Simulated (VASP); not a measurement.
# MgNb2O4 (C2/m) in VASP: single point with PBE

Aim: the single point of MgNb2O4 with PBE.

Program: VASP 6.6.1. These are calculated values, not measurements. Logs are shortened: lines on timing, memory, paths and dates and some standing lists are left out, and cuts for length are marked.

### 1 The cell of the first run

Symmetry: C2/m, No. 12, monoclinic system. The conventional cell has a = 5.214 Å, b = 5.613 Å, c = 5.273 Å, α = 90.00°, β = 108.12°, γ = 90.00°. Within 2.5 Å of Mg (site symmetry 2/m) lie 4 O at 1.92 Å. Within 2.8 Å of Nb (site symmetry m) lie 8 O at 2.12 to 2.53 Å and 1 Nb at 2.67 Å. O (site symmetry -1) has 2 Mg at 1.92 Å and 4 Nb at 2.41 to 2.53 Å and 6 O at 2.56 to 2.81 Å within 2.9 Å. Within 2.9 Å of O (site symmetry 2) lie 4 Nb at 2.12 to 2.25 Å and 5 O at 2.32 to 2.65 Å and 2 Mg at 2.88 Å.

The cell was generated, and may not be a known phase.

### 2 Single point, PBE

Input file INCAR:

```
SYSTEM = MgNb2O4
  PREC = Accurate
  ENCUT = 600
  EDIFF = 1E-6
  ISMEAR = 0
  SIGMA = 0.15
  LREAL = .False.
  LASPH = .True.
  NELM = 120
  ALGO = Normal
  ISIF = 2
  LWAVE = .False.
  LCHARG = .False.
  GGA = PE
  NBANDS = 35
  GGA_COMPAT = .False.
```

Input file KPOINTS:

```
regular mesh
0
Gamma
  3 3 2
  0 0 0
```

Input file POSCAR:

```
MgNb2O4
1.0
    2.6008312848     -2.8064937148      0.1783237057
    2.6008312848      2.8064937148      0.1783237057
   -1.9784307460      0.0000000000      4.8873896146
Mg Nb O
1 2 4
Direct
    0.0000000000      0.0000000000      0.0000000000
    0.6194767886      0.6194767886      0.3100349485
    0.3805232114      0.3805232114      0.6899650515
    0.0000000000      0.5000000000      0.0000000000
    0.2070692951      0.7929307049      0.5000000000
    0.5000000000      0.0000000000      0.0000000000
    0.7929307049      0.2070692951      0.5000000000
```

Potentials or basis: VASP PAW PBE potentials, release 64 (Mg, Nb_sv, O).

Command:

```
cat potpaw_PBE.64/Mg/POTCAR potpaw_PBE.64/Nb_sv/POTCAR potpaw_PBE.64/O/POTCAR > POTCAR
mpirun -np 1 vasp_std > vasp.out
```

OUTCAR:

```text
SYSTEM = MgNb2O4
   PREC = Accurate
   ENCUT = 600
   EDIFF = 1E-6
   ISMEAR = 0
   LREAL = .False.
   LASPH = .True.
   NELM = 120
   ISIF = 2
   GGA = PE

 ion  position               nearest neighbor table
   1  0.000  0.000  0.000-   4 1.92   6 1.92   4 1.92   6 1.92   2 2.94   3 2.94   2 3.13   3 3.13
                             2 3.21   3 3.21   2 3.21   3 3.21
   2  0.619  0.619  0.310-   5 2.12   7 2.12   5 2.25   7 2.25   6 2.41   4 2.41   3 2.67   1 2.94
                             1 3.13   1 3.21   1 3.21
   3  0.381  0.381  0.690-   5 2.12   7 2.12   5 2.25   7 2.25   6 2.41   4 2.41   2 2.67   1 2.94
                             1 3.13   1 3.21   1 3.21
   4  0.000  0.500  0.000-   1 1.92   1 1.92   3 2.41   2 2.41
   5  0.207  0.793  0.500-   2 2.12   3 2.12   3 2.25   2 2.25
   6  0.500  0.000  0.000-   1 1.92   1 1.92   3 2.41   2 2.41
   7  0.793  0.207  0.500-   2 2.12   3 2.12   3 2.25   2 2.25

  LATTYP: Found a base centered monoclinic cell.
 ALAT       =     5.2138748416
 B/A-ratio  =     1.0765481720
 C/A-ratio  =     1.0112715167
 COS(beta)  =    -0.3109412168

  Lattice vectors:

 A1 = (   2.6008312848,  -2.8064937148,   0.1783237057)
 A2 = (   2.6008312848,   2.8064937148,   0.1783237057)
 A3 = (  -1.9784307460,   0.0000000000,   4.8873896146)

Analysis of symmetry for initial positions (statically):
=====================================================================
 Subroutine PRICEL returns:
 Original cell was already a primitive cell.

 Routine SETGRP: Setting up the symmetry group for a
 base centered monoclinic supercell.

 Subroutine GETGRP returns: Found  4 space group operations
 (whereof  4 operations were pure point group operations)
 out of a pool of  4 trial point group operations.

The static configuration has the point symmetry C_2h.

Analysis of symmetry for dynamics (positions and initial velocities):
=====================================================================
 Subroutine PRICEL returns:
 Original cell was already a primitive cell.

 Routine SETGRP: Setting up the symmetry group for a
 base centered monoclinic supercell.

 Subroutine GETGRP returns: Found  4 space group operations
 (whereof  4 operations were pure point group operations)
 out of a pool of  4 trial point group operations.

The dynamic configuration has the point symmetry C_2h.

 Subroutine INISYM returns: Found  4 space group operations
 (whereof  4 operations are pure point group operations),
 and found     1 'primitive' translations

----------------------------------------------------------------------------------------

                                     Primitive cell

  volume of cell :      73.3285

  direct lattice vectors                    reciprocal lattice vectors
     2.600831285 -2.806493715  0.178323706     0.187054533 -0.178158247  0.075720266
     2.600831285  2.806493715  0.178323706     0.187054533  0.178158247  0.075720266
    -1.978430746  0.000000000  4.887389615    -0.013649928  0.000000000  0.199082668

  length of vectors
     3.830473820  3.830473820  5.272643119     0.269190115  0.269190115  0.199550067

  position of ions in fractional coordinates (direct lattice)
     0.000000000  0.000000000  0.000000000
     0.619476789  0.619476789  0.310034948
     0.380523211  0.380523211  0.689965052
     0.000000000  0.500000000  0.000000000
     0.207069295  0.792930705  0.500000000
     0.500000000  0.000000000  0.000000000
     0.792930705  0.207069295  0.500000000

  ion indices of the primitive-cell ions
   primitive index   ion index
                 1           1
                 2           2
                 3           3
                 4           4
                 5           5
                 6           6
                 7           7

----------------------------------------------------------------------------------------

 KPOINTS: regular mesh

Automatic generation of k-mesh.
 Grid dimensions read from file:
 generate k-points for:    3    3    2

 Generating k-lattice:

  Cartesian coordinates                     Fractional coordinates (reciprocal lattice)
     0.062351511 -0.059386082  0.025240089     0.333333333  0.000000000 -0.000000000
     0.062351511  0.059386082  0.025240089     0.000000000  0.333333333 -0.000000000
    -0.006824964  0.000000000  0.099541334     0.000000000  0.000000000  0.500000000

  Length of vectors
     0.089730038  0.089730038  0.099775033

  Shift w.r.t. Gamma in fractional coordinates (k-lattice)
     0.000000000  0.000000000  0.000000000

 Subroutine IBZKPT returns following result:
 ===========================================

 Found      8 irreducible k-points:

 Following reciprocal coordinates:
            Coordinates               Weight
  0.000000  0.000000  0.000000      1.000000
  0.333333  0.000000  0.000000      4.000000
  0.333333  0.333333  0.000000      2.000000
 -0.333333  0.333333  0.000000      2.000000
  0.000000  0.000000  0.500000      1.000000
  0.333333  0.000000  0.500000      4.000000
  0.333333  0.333333  0.500000      2.000000
 -0.333333  0.333333  0.500000      2.000000
   k-points           NKPTS =      8   k-points in BZ     NKDIM =      8   number of bands    NBANDS=     35
   number of dos      NEDOS =    301   number of ions     NIONS =      7
   total plane-waves  NPLWV =  43008
   dimension x,y,z NGX =    32 NGY =   32 NGZ =   42
   dimension x,y,z NGXF=    64 NGYF=   64 NGZF=   84
   ions per type =               1   2   4
   NGX,Y,Z   is equivalent  to a cutoff of  13.89, 13.89, 13.24 a.u.
   NGXF,Y,Z  is equivalent  to a cutoff of  27.78, 27.78, 26.49 a.u.
 SYSTEM =  MgNb2O4
   PREC   = accura    normal or accurate (medium, high low for compatibility)
   ISTART =      0    job   : 0-new  1-cont  2-samecut
   ICHARG =      2    charge: 1-file 2-atom 10-const
   ISPIN  =      1    spin polarized calculation?
   LNONCOLLINEAR =      F non collinear calculations
   LSORBIT =      F    spin-orbit coupling
   LASPH  =      T    aspherical Exc in radial PAW
   ENCUT  =  600.0 eV  44.10 Ry    6.64 a.u.   7.65  7.65 10.53*2*pi/ulx,y,z
   NELM   =    120;   NELMIN=  2; NELMDL= -5     # of ELM steps
   EDIFF  = 0.1E-05   stopping-criterion for ELM
   LREAL  =      F    real-space projection
   EDIFFG = 0.1E-04   stopping-criterion for IOM
   NSW    =      0    number of steps for IOM
   IBRION =     -1    ionic relax: 0-MD 1-quasi-New 2-CG
   NFREE  =      0    steps in history (QN), initial steepest desc. (CG)
   ISIF   =      2    stress and relaxation
   ISYM   =      2    0-nonsym 1-usesym 2-fastsym
   POTIM  = 0.5000    time-step for ionic-motion
   TEBEG  =    0.0;   TEEND  =   0.0 temperature during run
   PSTRESS=    0.0 pullay stress
   NELECT =      52.0000    total number of electrons
   NUPDOWN=      -1.0000    fix difference up-down
   EMIN   =  10.00;   EMAX   =-10.00  energy-range for DOS
   EFERMI =   0.00;   METHOD = LEGACY
   ISMEAR =     0;   SIGMA  =   0.15  broadening in eV -4-tet -1-fermi 0-gaus
   EFERMI_NEDOS =   21; number of points for ismear=-14 and -15
   IALGO  =     38    algorithm
   IMIX   =      4    mixing-type and parameters
     AMIX     =   0.40;   BMIX     =  1.00
     AMIX_MAG =   1.60;   BMIX_MAG =  1.00
  volume/ion in A,a.u.               =      10.48        70.69
  Fermi-wavevector in a.u.,A,eV,Ry     =   1.459884  2.758781 28.997570  2.131261
  Thomas-Fermi vector in A             =   2.576399
   LORBIT       =      0    0 simple, 1 ext, 2 COOP (PROOUT), +10 PAW based schemes
   GGA     = PE    functional components
   LHFCALC =     F    Hartree Fock is set to
   AEXX    =    0.0000 exact exchange contribution
   IVDW    =     0    specifies the selected vdW correction
   LEPSILON=     F    determine dielectric tensor
   LRPA    =     F    only Hartree local field effects (RPA)
 non-spin polarized calculation
 Gauss-broadening in eV      SIGMA  =   0.15
  energy-cutoff  :      600.00
  volume of cell :       73.33
 maximum number of plane-waves:      2479
 NGX is ok and might be reduce to    30

 number of electron      52.0000009 magnetization

 Free energy of the ion-electron system (eV)
  ---------------------------------------------------
  ext. energy  EPLUGINS =         0.00000000
  ---------------------------------------------------
  free energy    TOTEN  =       -55.55606149 eV

  energy without entropy =      -55.55583533  energy(sigma->0) =      -55.55594841

 E-fermi :   9.6920     XC(G=0): -12.1381

 val. band max:        9.3521125261   @ k =   0.3333   0.0000   0.0000
 cond. band min:      10.0298814678   @ k =   0.3333   0.3333   0.5000
 fundamental gap:      0.6777689417
 Fermi energy:         9.6919549832

 k-point     1 :       0.0000    0.0000    0.0000
  band No.  band energies     occupation
      1     -46.6497      2.00000
      2     -46.5041      2.00000
      3     -23.0366      2.00000
      4     -22.7862      2.00000
      5     -22.7250      2.00000
      6     -22.6829      2.00000
[... 27 lines left out ...]
     34      13.6192      0.00000
     35      14.2005      0.00000

 k-point     2 :       0.3333    0.0000    0.0000
  band No.  band energies     occupation
      1     -46.6411      2.00000
      2     -46.5074      2.00000
      3     -23.0304      2.00000
      4     -22.8963      2.00000
      5     -22.7543      2.00000
      6     -22.7075      2.00000
[... 27 lines left out ...]
     34      13.7801      0.00000
     35      14.1696      0.00000

 k-point     3 :       0.3333    0.3333    0.0000
  band No.  band energies     occupation
      1     -46.6338      2.00000
      2     -46.5094      2.00000
      3     -23.0337      2.00000
      4     -22.9176      2.00000
      5     -22.8239      2.00000
      6     -22.7709      2.00000
[... 27 lines left out ...]
     34      13.9346      0.00000
     35      14.8118      0.00000

 k-point     4 :      -0.3333    0.3333    0.0000
  band No.  band energies     occupation
      1     -46.6350      2.00000
      2     -46.5083      2.00000
      3     -23.0286      2.00000
      4     -22.9419      2.00000
      5     -22.7869      2.00000
      6     -22.7829      2.00000
[... 27 lines left out ...]
     34      13.3428      0.00000
     35      14.8487      0.00000

 k-point     5 :       0.0000    0.0000    0.5000
  band No.  band energies     occupation
      1     -46.6304      2.00000
      2     -46.5239      2.00000
      3     -22.9036      2.00000
      4     -22.8386      2.00000
      5     -22.7177      2.00000
      6     -22.6564      2.00000
[... 27 lines left out ...]
     34      13.8908      0.00000
     35      14.0767      0.00000

 k-point     6 :       0.3333    0.0000    0.5000
  band No.  band energies     occupation
      1     -46.6220      2.00000
      2     -46.5270      2.00000
      3     -22.9501      2.00000
      4     -22.9478      2.00000
      5     -22.7259      2.00000
      6     -22.6697      2.00000
[... 27 lines left out ...]
     34      13.5204      0.00000
     35      14.7206      0.00000

 k-point     7 :       0.3333    0.3333    0.5000
  band No.  band energies     occupation
      1     -46.6148      2.00000
      2     -46.5288      2.00000
      3     -23.0095      2.00000
      4     -22.9049      2.00000
      5     -22.8848      2.00000
      6     -22.6274      2.00000
[... 27 lines left out ...]
     34      14.3060      0.00000
     35      14.9897      0.00000

 k-point     8 :      -0.3333    0.3333    0.5000
  band No.  band energies     occupation
      1     -46.6159      2.00000
      2     -46.5278      2.00000
      3     -23.0029      2.00000
      4     -22.8966      2.00000
      5     -22.8888      2.00000
      6     -22.6329      2.00000
[... 27 lines left out ...]
     34      13.4488      0.00000
     35      15.5998      0.00000

------------------------ aborting loop because EDIFF is reached ----------------------------------------

  FORCE on cell =-STRESS in cart. coord.  units (eV):
  Direction    XX          YY          ZZ          XY          YZ          ZX
  --------------------------------------------------------------------------------------
  -------------------------------------------------------------------------------------
  Total       -0.3725680      0.1080695     -0.4069017      0.0000000      0.0000000      0.1244092
  in kB       -8.1403538      2.3612449     -8.8905235      0.0000000      0.0000000      2.7182554
  external PRESSURE =      -4.8898775 kB  Pullay stress =       0.0000000 kB

 VOLUME and BASIS-vectors are now :
 -----------------------------------------------------------------------------
  energy-cutoff  :      600.00
  volume of cell :       73.33
      direct lattice vectors                 reciprocal lattice vectors
     2.600831285 -2.806493715  0.178323706     0.187054533 -0.178158247  0.075720266
     2.600831285  2.806493715  0.178323706     0.187054533  0.178158247  0.075720266
    -1.978430746  0.000000000  4.887389615    -0.013649928  0.000000000  0.199082668

 POSITION                                       TOTAL-FORCE (eV/Angst)
 -----------------------------------------------------------------------------------
      0.00000      0.00000      0.00000         0.000000     -0.000000      0.000000
      2.60893      0.00000      1.73620         0.096864      0.000000     -0.028888
      0.61431      0.00000      3.50784        -0.096864      0.000000      0.028888
      1.30042      1.40325      0.08916         0.000000     -0.000000      0.000000
      1.61162      1.64422      2.62202         0.000000     -0.000291      0.000000
      1.30042     -1.40325      0.08916         0.000000     -0.000000      0.000000
      1.61162     -1.64422      2.62202        -0.000000      0.000291     -0.000000
 -----------------------------------------------------------------------------------
    total drift:                                0.000000     -0.000000     -0.000000

  FREE ENERGIE OF THE ION-ELECTRON SYSTEM (eV)
  ---------------------------------------------------
  free  energy   TOTEN  =       -55.5560614928 eV

  energy  without entropy=      -55.5558353338  energy(sigma->0) =      -55.55594841
```

Wall time 31 s (1 thread of Intel Xeon (Emerald Rapids), shared host); peak memory 0.2 GiB.

What came out:

| Item | Value |
| --- | --- |
| Free energy | -55.5561 eV |
| Pressure | -0.5 GPa |
| Largest force | 0.101 eV/Å |
| Band gap on the k mesh | 0.68 eV (least direct gap 0.72 eV) |

Forces on the atoms (eV/Å):
```
Mg   0.000  0.000  0.000
Nb   0.097  0.000 -0.029
Nb  -0.097  0.000  0.029
O    0.000  0.000  0.000
O    0.000  0.000  0.000
O    0.000  0.000  0.000
O    0.000  0.000  0.000
```

Levels at points of the mesh, in eV from the valence-band top:
| k point | band 24 | band 25 | band 26 | band 27 | band 28 | band 29 |
| --- | --- | --- | --- | --- | --- | --- |
| (0.00, 0.00, 0.00) | -2.68 | -1.39 | -0.25 | 0.69 | 1.80 | 2.78 |
| (0.00, 0.00, 0.50) | -2.19 | -0.60 | -0.53 | 1.42 | 1.76 | 2.25 |

Caveat: the k points lie up to 0.63 Å⁻¹ apart. A k mesh can miss the band edges.
